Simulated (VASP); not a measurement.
# Bi4Te7 in VASP: single point with PBEsol

Aim: the single point of Bi4Te7 with PBEsol.

Everything below comes from runs of VASP 6.6.1. Logs are shortened: lines on timing, memory, paths and dates and some standing lists are left out, and cuts for length are marked.

## (1) The cell of the first run

The cell holds a slab with vacuum, 11 atoms: a = 4.381 Å, b = 10.419 Å, c = 22.529 Å, α = 90.00°, β = 90.00°, γ = 102.14°.

## (2) Single point, PBEsol

File INCAR:

```
PREC = Accurate
ENCUT = 520
EDIFF = 1E-6
ISMEAR = 0
SIGMA = 0.05
LREAL = False
LASPH = True
NELM = 80
ALGO = Normal
ISIF = 2
LWAVE = False
LCHARG = True
LDIPOL = True
IDIPOL = 3
DIPOL = 0.5 0.5 0.500
GGA = PS
LELF = True
LVHAR = True
LVACPOTAV = True
ISYM = 0
NBANDS = 62
```

File KPOINTS:

```
regular mesh
0
Gamma
  8 4 1
```

File POSCAR:

```
Bi4Te7
1.0
    4.3808388107      0.0000000000      0.0000000000
   -2.1904194054     10.1865714841      0.0000000000
    0.0000000000      0.0000000000     22.5291340220
Te Bi
7 4
Direct
    0.5231189703      0.0462379405      0.3329022763
    0.2129645735      0.4259291469      0.3679938597
    0.3563923374      0.7127846747      0.4649084167
    0.0462379405      0.0924758811      0.5000000000
    0.7360835437      0.4721670875      0.5350915833
    0.8795113076      0.7590226153      0.6320061403
    0.5693569108      0.1387138216      0.6670977237
    0.9326249402      0.8652498804      0.3997121319
    0.6367319706      0.2734639412      0.4331901445
    0.4557439105      0.9114878210      0.5668098555
    0.1598509409      0.3197018817      0.6002878681
```

Potentials or basis: VASP PAW PBE potentials, release 64 (Te, Bi_d).

Command:

```sh
$ cat potpaw_PBE.64/Te/POTCAR potpaw_PBE.64/Bi_d/POTCAR > POTCAR
$ mpirun -np 1 vasp_std > vasp.out
```

OUTCAR:

```text
PREC = Accurate
   ENCUT = 520
   EDIFF = 1E-6
   ISMEAR = 0
   LREAL = False
   LASPH = True
   NELM = 80
   ISIF = 2
   GGA = PS
   ISYM = 0

 ion  position               nearest neighbor table
   1  0.523  0.046  0.333-   8 3.23   8 3.23   9 3.23
   2  0.213  0.426  0.368-   9 3.06   9 3.06   3 3.65
   3  0.356  0.713  0.465-  10 3.06   8 3.06   8 3.06   5 3.65   2 3.65   5 3.65
   4  0.046  0.092  0.500-  10 3.23   9 3.23  11 3.23   9 3.23  10 3.23   8 3.23
   5  0.736  0.472  0.535-   9 3.06  11 3.06  11 3.06   3 3.65   6 3.65   3 3.65
   6  0.880  0.759  0.632-  10 3.06  10 3.06   5 3.65
   7  0.569  0.139  0.667-  11 3.23  11 3.23  10 3.23
   8  0.933  0.865  0.400-   3 3.06   3 3.06   4 3.23   1 3.23   1 3.23
   9  0.637  0.273  0.433-   5 3.06   2 3.06   2 3.06   4 3.23   4 3.23   1 3.23
  10  0.456  0.911  0.567-   3 3.06   6 3.06   6 3.06   4 3.23   4 3.23   7 3.23
  11  0.160  0.320  0.600-   5 3.06   5 3.06   4 3.23   7 3.23   7 3.23

IMPORTANT INFORMATION: All symmetrisations will be switched off!
NOSYMM: (Re-)initialisation of all symmetry stuff for point group C_1.

----------------------------------------------------------------------------------------

                                     Primitive cell

  volume of cell :    1005.3790

  direct lattice vectors                    reciprocal lattice vectors
     4.380838811  0.000000000  0.000000000     0.228266787  0.049084228  0.000000000
    -2.190419405 10.186571484  0.000000000     0.000000000  0.098168457  0.000000000
     0.000000000  0.000000000 22.529134022     0.000000000  0.000000000  0.044386970

  length of vectors
     4.380838811 10.419413408 22.529134022     0.233484448  0.098168457  0.044386970

  position of ions in fractional coordinates (direct lattice)
     0.523118970  0.046237940  0.332902276
     0.212964574  0.425929147  0.367993860
     0.356392337  0.712784675  0.464908417
     0.046237940  0.092475881  0.500000000
     0.736083544  0.472167087  0.535091583
     0.879511308  0.759022615  0.632006140
     0.569356911  0.138713822  0.667097724
     0.932624940  0.865249880  0.399712132
     0.636731971  0.273463941  0.433190145
     0.455743910  0.911487821  0.566809855
     0.159850941  0.319701882  0.600287868

  ion indices of the primitive-cell ions
   primitive index   ion index
                 1           1
                 2           2
                 3           3
                 4           4
                 5           5
                 6           6
                 7           7
                 8           8
                 9           9
                10          10
                11          11

----------------------------------------------------------------------------------------

 KPOINTS: regular mesh

Automatic generation of k-mesh.
 Grid dimensions read from file:
 generate k-points for:    8    4    1

 Generating k-lattice:

  Cartesian coordinates                     Fractional coordinates (reciprocal lattice)
     0.028533348  0.006135529  0.000000000     0.125000000  0.000000000  0.000000000
     0.000000000  0.024542114  0.000000000     0.000000000  0.250000000  0.000000000
     0.000000000  0.000000000  0.044386970     0.000000000  0.000000000  1.000000000

  Length of vectors
     0.029185556  0.024542114  0.044386970

  Shift w.r.t. Gamma in fractional coordinates (k-lattice)
     0.000000000  0.000000000  0.000000000

 -----------------------------------------------------------------------------
|                                                                             |
|           W    W    AA    RRRRR   N    N  II  N    N   GGGG   !!!           |
|           W    W   A  A   R    R  NN   N  II  NN   N  G    G  !!!           |
|           W    W  A    A  R    R  N N  N  II  N N  N  G       !!!           |
|           W WW W  AAAAAA  RRRRR   N  N N  II  N  N N  G  GGG   !            |
|           WW  WW  A    A  R   R   N   NN  II  N   NN  G    G                |
|           W    W  A    A  R    R  N    N  II  N    N   GGGG   !!!           |
|                                                                             |
|     Your reciprocal lattice and k-lattice belong to different lattice       |
|     classes:                                                                |
|                                                                             |
|        The reciprocal lattice is base centered orthorhombic,                |
|        whereas your k-lattice is simple monoclinic.                         |
|                                                                             |
|     Results are often still useful ...                                      |
|                                                                             |
 -----------------------------------------------------------------------------

 WARNING: IBZKPT: internal override: KBLOWUP is changed to .FALSE.
      ... skipping the blow-up phase ...

 Subroutine IBZKPT returns following result:
 ===========================================

 Found     18 irreducible k-points:

 Following reciprocal coordinates:
            Coordinates               Weight
  0.000000  0.000000  0.000000      1.000000
  0.125000 -0.000000  0.000000      2.000000
  0.250000 -0.000000  0.000000      2.000000
  0.375000 -0.000000  0.000000      2.000000
  0.500000 -0.000000  0.000000      1.000000
  0.000000  0.250000  0.000000      2.000000
[... 10 lines left out ...]
  0.375000  0.500000  0.000000      2.000000
  0.500000  0.500000  0.000000      1.000000
   k-points           NKPTS =     18   k-points in BZ     NKDIM =     18   number of bands    NBANDS=     62
   number of dos      NEDOS =    301   number of ions     NIONS =     11
   total plane-waves  NPLWV = 483840
   dimension x,y,z NGX =    36 NGY =   80 NGZ =  168
   dimension x,y,z NGXF=    72 NGYF=  160 NGZF=  336
   ions per type =               7   4
   NGX,Y,Z   is equivalent  to a cutoff of  13.66, 12.76, 12.40 a.u.
   NGXF,Y,Z  is equivalent  to a cutoff of  27.32, 25.53, 24.79 a.u.
 SYSTEM =  unknown system
   PREC   = accura    normal or accurate (medium, high low for compatibility)
   ISTART =      0    job   : 0-new  1-cont  2-samecut
   ICHARG =      2    charge: 1-file 2-atom 10-const
   ISPIN  =      1    spin polarized calculation?
   LNONCOLLINEAR =      F non collinear calculations
   LSORBIT =      F    spin-orbit coupling
   LASPH  =      T    aspherical Exc in radial PAW
   ENCUT  =  520.0 eV  38.22 Ry    6.18 a.u.   8.15 19.37 41.89*2*pi/ulx,y,z
   NELM   =     80;   NELMIN=  2; NELMDL= -5     # of ELM steps
   EDIFF  = 0.1E-05   stopping-criterion for ELM
   LREAL  =      F    real-space projection
   EDIFFG = 0.1E-04   stopping-criterion for IOM
   NSW    =      0    number of steps for IOM
   IBRION =     -1    ionic relax: 0-MD 1-quasi-New 2-CG
   NFREE  =      0    steps in history (QN), initial steepest desc. (CG)
   ISIF   =      2    stress and relaxation
   ISYM   =      0    0-nonsym 1-usesym 2-fastsym
   POTIM  = 0.5000    time-step for ionic-motion
   TEBEG  =    0.0;   TEEND  =   0.0 temperature during run
   PSTRESS=    0.0 pullay stress
   NELECT =     102.0000    total number of electrons
   NUPDOWN=      -1.0000    fix difference up-down
   EMIN   =  10.00;   EMAX   =-10.00  energy-range for DOS
   EFERMI =   0.00;   METHOD = LEGACY
   ISMEAR =     0;   SIGMA  =   0.05  broadening in eV -4-tet -1-fermi 0-gaus
   EFERMI_NEDOS =   21; number of points for ismear=-14 and -15
   IALGO  =     38    algorithm
   IMIX   =      4    mixing-type and parameters
     AMIX     =   0.40;   BMIX     =  1.00
     AMIX_MAG =   1.60;   BMIX_MAG =  1.00
  volume/ion in A,a.u.               =      91.40       616.78
  Fermi-wavevector in a.u.,A,eV,Ry     =   0.763540  1.442881  7.932099  0.582993
  Thomas-Fermi vector in A             =   1.863244
   LORBIT       =      0    0 simple, 1 ext, 2 COOP (PROOUT), +10 PAW based schemes
   GGA     = PS    functional components
   LHFCALC =     F    Hartree Fock is set to
   AEXX    =    0.0000 exact exchange contribution
   IVDW    =     0    specifies the selected vdW correction
   LEPSILON=     F    determine dielectric tensor
   LRPA    =     F    only Hartree local field effects (RPA)
 non-spin polarized calculation
 Gauss-broadening in eV      SIGMA  =   0.05
  energy-cutoff  :      520.00
  volume of cell :     1005.38
 maximum number of plane-waves:     27118
 NGX is ok and might be reduce to    36

 dipolmoment           0.000000      0.000000      0.000003 electrons x Angstroem

 number of electron     101.9999993 magnetization

 dipolmoment           0.000000      0.000000     -0.000007 electrons x Angstroem

 Free energy of the ion-electron system (eV)
  ---------------------------------------------------
  ext. energy  EPLUGINS =         0.00000000
  ---------------------------------------------------
  free energy    TOTEN  =       -40.63800316 eV

  energy without entropy =      -40.61547520  energy(sigma->0) =      -40.62673918

 E-fermi :  -1.2913     XC(G=0):  -4.1581

 val. band max:       -1.2944100648   @ k =   0.5000  -0.0000   0.0000
 cond. band min:      -1.2847043612   @ k =   0.2500   0.5000   0.0000
 fundamental gap:      0.0097057036
 Fermi energy:        -1.2912967136

 k-point     1 :       0.0000    0.0000    0.0000
  band No.  band energies     occupation
      1     -24.0223      2.00000
      2     -24.0211      2.00000
      3     -24.0079      2.00000
      4     -24.0060      2.00000
      5     -24.0026      2.00000
      6     -24.0002      2.00000
[... 54 lines left out ...]
     61       1.7263      0.00000
     62       1.8068      0.00000

 k-point     2 :       0.1250   -0.0000    0.0000
  band No.  band energies     occupation
      1     -24.0210      2.00000
      2     -24.0199      2.00000
      3     -24.0094      2.00000
      4     -24.0073      2.00000
      5     -24.0014      2.00000
      6     -23.9993      2.00000
[... 54 lines left out ...]
     61       1.7728      0.00000
     62       2.0110      0.00000

 k-point     3 :       0.2500   -0.0000    0.0000
  band No.  band energies     occupation
      1     -24.0184      2.00000
      2     -24.0174      2.00000
      3     -24.0131      2.00000
      4     -24.0106      2.00000
      5     -23.9998      2.00000
      6     -23.9997      2.00000
[... 964 lines left out ...]
     61       2.0262      0.00000
     62       2.2064      0.00000

 k-point    18 :       0.5000    0.5000    0.0000
  band No.  band energies     occupation
      1     -24.0181      2.00000
      2     -24.0156      2.00000
      3     -24.0154      2.00000
      4     -24.0146      2.00000
      5     -24.0016      2.00000
      6     -24.0014      2.00000
[... 54 lines left out ...]
     61       2.1253      0.00000
     62       2.3927      0.00000

------------------------ aborting loop because EDIFF is reached ----------------------------------------

  FORCE on cell =-STRESS in cart. coord.  units (eV):
  Direction    XX          YY          ZZ          XY          YZ          ZX
  --------------------------------------------------------------------------------------
  -------------------------------------------------------------------------------------
  Total       -4.8327361     -9.6326541     -4.7125344     -0.0281663     -3.4199064      0.0332124
  in kB       -7.7014739    -15.3506488     -7.5099200     -0.0448859     -5.4499811      0.0529274
  external PRESSURE =     -10.1873476 kB  Pullay stress =       0.0000000 kB

 VOLUME and BASIS-vectors are now :
 -----------------------------------------------------------------------------
  energy-cutoff  :      520.00
  volume of cell :     1005.38
      direct lattice vectors                 reciprocal lattice vectors
     4.380838811  0.000000000  0.000000000     0.228266787  0.049084228  0.000000000
    -2.190419405 10.186571484  0.000000000     0.000000000  0.098168457  0.000000000
     0.000000000  0.000000000 22.529134022     0.000000000  0.000000000  0.044386970

 POSITION                                       TOTAL-FORCE (eV/Angst)
 -----------------------------------------------------------------------------------
      2.19042      0.47101      7.50000        -0.003706     -0.042024      0.769324
      0.00000      4.33876      8.29058        -0.002856      0.030105      0.538546
      0.00000      7.26083     10.47398         0.003287     -0.621459     -0.242527
     -0.00000      0.94201     11.26457        -0.000052      0.000037      0.000027
      2.19042      4.80976     12.05515        -0.003334      0.621383      0.242569
      2.19042      7.73184     14.23855         0.002831     -0.030244     -0.538442
      2.19042      1.41302     15.02913         0.003679      0.041818     -0.769319
      2.19042      8.81393      9.00517        -0.001764      1.059150     -0.240694
      2.19042      2.78566      9.75940         0.004611     -0.082213     -0.962762
     -0.00000      9.28494     12.76974        -0.003989      0.082831      0.962758
      0.00000      3.25667     13.52397         0.001293     -1.059384      0.240521
 -----------------------------------------------------------------------------------
    total drift:                                0.000219      0.000465     -0.000226

  FREE ENERGIE OF THE ION-ELECTRON SYSTEM (eV)
  ---------------------------------------------------
  free  energy   TOTEN  =       -40.6380031628 eV

  energy  without entropy=      -40.6154751995  energy(sigma->0) =      -40.62673918

 vacuum level on the upper side and lower side of the slab         4.060         4.060
```

It took 29 min on 1 thread of Intel Xeon 6975P-C (Granite Rapids), shared host; peak memory 1.4 GiB.

What came out:

- Free energy: -40.6380 eV
- Largest force: 1.086 eV/Å
- Band gap on the k mesh: zero (bands 51 and 52 overlap by 0.09 eV)

Forces in eV/Å, atoms in the order of the input:
```
Te  -0.004 -0.042  0.769
Te  -0.003  0.030  0.539
Te   0.003 -0.621 -0.243
Te   0.000  0.000  0.000
Te  -0.003  0.621  0.243
Te   0.003 -0.030 -0.538
Te   0.004  0.042 -0.769
Bi  -0.002  1.059 -0.241
Bi   0.005 -0.082 -0.963
Bi  -0.004  0.083  0.963
Bi   0.001 -1.059  0.241
```

Levels at points of the mesh, in eV from the Fermi level:
```csv
k point,band 49,band 50,band 51,band 52,band 53,band 54
"(0.00, 0.00, 0.00)",-0.19,-0.14,-0.06,0.19,1.05,1.07
"(0.50, 0.00, 0.00)",-0.44,-0.43,-0.07,0.00,0.07,1.96
"(0.00, 0.50, 0.00)",-0.22,-0.16,-0.06,-0.05,0.92,1.42
"(0.50, 0.50, 0.00)",-0.44,-0.43,-0.07,0.00,0.07,1.96
```

Caveat: the PAW data sets were made with another functional, which shifts forces and pressure a little; spin-orbit coupling is left out, which moves the levels of the heavy elements.
